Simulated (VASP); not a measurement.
# GaN (F-43m) in VASP: further runs

GaN is run at these levels: LDA; tasks: single point, relaxation of cell and atoms.

All numbers are computed with VASP 6.6.1; they aren't measurements. Logs are shortened: lines on timing, memory, paths and dates and some standing lists are left out, and cuts for length are marked.

## (1) The cell of the first run

The structure is cubic, space group F-43m (No. 216). Conventional cell: a = 4.478 Å, b = 4.478 Å, c = 4.478 Å, α = 90.00°, β = 90.00°, γ = 90.00°. Ga (site symmetry -43m) has 4 N at 1.94 Å within 2.6 Å. N (site symmetry -43m) has 4 Ga at 1.94 Å within 2.6 Å.

## (2) Single point, LDA

Contents of INCAR:

```
PREC = Accurate
ENCUT = 600
EDIFF = 1E-6
ISMEAR = 0
SIGMA = 0.01
LREAL = F
LASPH = T
NELM = 120
ALGO = Normal
ISIF = 2
LWAVE = F
LCHARG = T
GGA = CA
LELF = T
LVHAR = T
NBANDS = 16
GGA_COMPAT = F
```

Contents of KPOINTS:

```
Automatic mesh
0
Gamma
  10 10 10
```

Contents of POSCAR:

```
GaN
1.0
    0.0000000000      2.2390892917      2.2390892917
    2.2390892917      0.0000000000      2.2390892917
    2.2390892917      2.2390892917      0.0000000000
Ga N
1 1
Direct
    0.0000000000      0.0000000000      0.0000000000
    0.7500000000      0.7500000000      0.7500000000
```

Potentials or basis: VASP PAW LDA potentials, release 64 (Ga_d, N).

Started as:

```
$ cat potpaw_LDA.64/Ga_d/POTCAR potpaw_LDA.64/N/POTCAR > POTCAR
$ mpirun -np 1 vasp_std > vasp.out
```

OUTCAR:

```text
PREC = Accurate
   ENCUT = 600
   EDIFF = 1E-6
   ISMEAR = 0
   LREAL = F
   LASPH = T
   NELM = 120
   ISIF = 2
   GGA = CA

 ion  position               nearest neighbor table
   1  0.000  0.000  0.000-   2 1.94   2 1.94   2 1.94   2 1.94
   2  0.750  0.750  0.750-   1 1.94   1 1.94   1 1.94   1 1.94

  LATTYP: Found a face centered cubic cell.
 ALAT       =     4.4781785834

  Lattice vectors:

 A1 = (   0.0000000000,   2.2390892917,   2.2390892917)
 A2 = (   2.2390892917,   0.0000000000,   2.2390892917)
 A3 = (   2.2390892917,   2.2390892917,   0.0000000000)

Analysis of symmetry for initial positions (statically):
=====================================================================
 Subroutine PRICEL returns:
 Original cell was already a primitive cell.

 Routine SETGRP: Setting up the symmetry group for a
 face centered cubic supercell.

 Subroutine GETGRP returns: Found 24 space group operations
 (whereof 24 operations were pure point group operations)
 out of a pool of 48 trial point group operations.

The static configuration has the point symmetry T_d .

Analysis of symmetry for dynamics (positions and initial velocities):
=====================================================================
 Subroutine PRICEL returns:
 Original cell was already a primitive cell.

 Routine SETGRP: Setting up the symmetry group for a
 face centered cubic supercell.

 Subroutine GETGRP returns: Found 24 space group operations
 (whereof 24 operations were pure point group operations)
 out of a pool of 48 trial point group operations.

The dynamic configuration has the point symmetry T_d .

 Subroutine INISYM returns: Found 24 space group operations
 (whereof 24 operations are pure point group operations),
 and found     1 'primitive' translations

----------------------------------------------------------------------------------------

                                     Primitive cell

  volume of cell :      22.4514

  direct lattice vectors                    reciprocal lattice vectors
     0.000000000  2.239089292  2.239089292    -0.223305074  0.223305074  0.223305074
     2.239089292  0.000000000  2.239089292     0.223305074 -0.223305074  0.223305074
     2.239089292  2.239089292  0.000000000     0.223305074  0.223305074 -0.223305074

[... 74 lines left out ...]
   PREC   = accura    normal or accurate (medium, high low for compatibility)
   ISTART =      0    job   : 0-new  1-cont  2-samecut
   ICHARG =      2    charge: 1-file 2-atom 10-const
   ISPIN  =      1    spin polarized calculation?
   LNONCOLLINEAR =      F non collinear calculations
   LSORBIT =      F    spin-orbit coupling
   LASPH  =      T    aspherical Exc in radial PAW
   ENCUT  =  600.0 eV  44.10 Ry    6.64 a.u.   6.32  6.32  6.32*2*pi/ulx,y,z
   NELM   =    120;   NELMIN=  2; NELMDL= -5     # of ELM steps
   EDIFF  = 0.1E-05   stopping-criterion for ELM
   LREAL  =      F    real-space projection
   EDIFFG = 0.1E-04   stopping-criterion for IOM
   NSW    =      0    number of steps for IOM
   IBRION =     -1    ionic relax: 0-MD 1-quasi-New 2-CG
   NFREE  =      0    steps in history (QN), initial steepest desc. (CG)
   ISIF   =      2    stress and relaxation
   ISYM   =      2    0-nonsym 1-usesym 2-fastsym
   POTIM  = 0.5000    time-step for ionic-motion
   TEBEG  =    0.0;   TEEND  =   0.0 temperature during run
   PSTRESS=    0.0 pullay stress
   NELECT =      18.0000    total number of electrons
   NUPDOWN=      -1.0000    fix difference up-down
   EMIN   =  10.00;   EMAX   =-10.00  energy-range for DOS
   EFERMI =   0.00;   METHOD = LEGACY
   ISMEAR =     0;   SIGMA  =   0.01  broadening in eV -4-tet -1-fermi 0-gaus
   EFERMI_NEDOS =   21; number of points for ismear=-14 and -15
   IALGO  =     38    algorithm
   IMIX   =      4    mixing-type and parameters
     AMIX     =   0.40;   BMIX     =  1.00
     AMIX_MAG =   1.60;   BMIX_MAG =  1.00
  volume/ion in A,a.u.               =      11.23        75.75
  Fermi-wavevector in a.u.,A,eV,Ry     =   1.520843  2.873976 31.469759  2.312962
  Thomas-Fermi vector in A             =   2.629638
   LORBIT       =      0    0 simple, 1 ext, 2 COOP (PROOUT), +10 PAW based schemes
   GGA     = CA    functional components
   LHFCALC =     F    Hartree Fock is set to
   AEXX    =    0.0000 exact exchange contribution
   IVDW    =     0    specifies the selected vdW correction
   LEPSILON=     F    determine dielectric tensor
   LRPA    =     F    only Hartree local field effects (RPA)
 non-spin polarized calculation
 Gauss-broadening in eV      SIGMA  =   0.01
  energy-cutoff  :      600.00
  volume of cell :       22.45
 maximum number of plane-waves:       763
 NGX is ok and might be reduce to    28

 number of electron      18.0000003 magnetization

 Free energy of the ion-electron system (eV)
  ---------------------------------------------------
  ext. energy  EPLUGINS =         0.00000000
  ---------------------------------------------------
  free energy    TOTEN  =       -13.94334238 eV

  energy without entropy =      -13.94334238  energy(sigma->0) =      -13.94334238

 E-fermi :   5.3294     XC(G=0): -12.2213

 val. band max:        5.2450737175   @ k =   0.0000   0.0000   0.0000
 cond. band min:       7.1176796549   @ k =   0.0000   0.0000   0.0000
 fundamental gap:      1.8726059374
 Fermi energy:         5.3293547693

 k-point     1 :       0.0000    0.0000    0.0000
  band No.  band energies     occupation
      1     -10.7262      2.00000
      2      -8.3279      2.00000
      3      -8.3279      2.00000
      4      -8.3279      2.00000
      5      -7.9901      2.00000
      6      -7.9901      2.00000
[... 433 lines left out ...]
      3      -8.0916      2.00000
      4      -8.0905      2.00000
      5      -7.9261      2.00000
      6      -6.9761      2.00000
[... 8 lines left out ...]
     15      27.7277      0.00000
     16      27.7786      0.00000

 [... further k-points ...]
[... 5 lines left out ...]
  --------------------------------------------------------------------------------------
  -------------------------------------------------------------------------------------
  Total       -0.2850931     -0.2850931     -0.2850931      0.0000000     -0.0000000      0.0000000
  in kB      -20.3447807    -20.3447807    -20.3447807      0.0000000     -0.0000000      0.0000000
  external PRESSURE =     -20.3447807 kB  Pullay stress =       0.0000000 kB

 VOLUME and BASIS-vectors are now :
 -----------------------------------------------------------------------------
  energy-cutoff  :      600.00
  volume of cell :       22.45
      direct lattice vectors                 reciprocal lattice vectors
     0.000000000  2.239089292  2.239089292    -0.223305074  0.223305074  0.223305074
     2.239089292  0.000000000  2.239089292     0.223305074 -0.223305074  0.223305074
     2.239089292  2.239089292  0.000000000     0.223305074  0.223305074 -0.223305074

 POSITION                                       TOTAL-FORCE (eV/Angst)
 -----------------------------------------------------------------------------------
      0.00000      0.00000      0.00000         0.000000      0.000000      0.000000
      3.35863      3.35863      3.35863        -0.000000     -0.000000     -0.000000
 -----------------------------------------------------------------------------------
    total drift:                               -0.000000     -0.000000     -0.000000

  FREE ENERGIE OF THE ION-ELECTRON SYSTEM (eV)
  ---------------------------------------------------
  free  energy   TOTEN  =       -13.9433423816 eV

  energy  without entropy=      -13.9433423816  energy(sigma->0) =      -13.94334238
```

Wall time 24 s (1 thread of Intel Xeon 8481C, shared host); peak memory 0.15 GiB.

Results:

| Item | Value |
| --- | --- |
| Free energy | -13.9433 eV |
| Pressure | -2.0 GPa |
| Band gap on the k mesh | 1.87 eV |

(Part 1 of 2 ends here.)
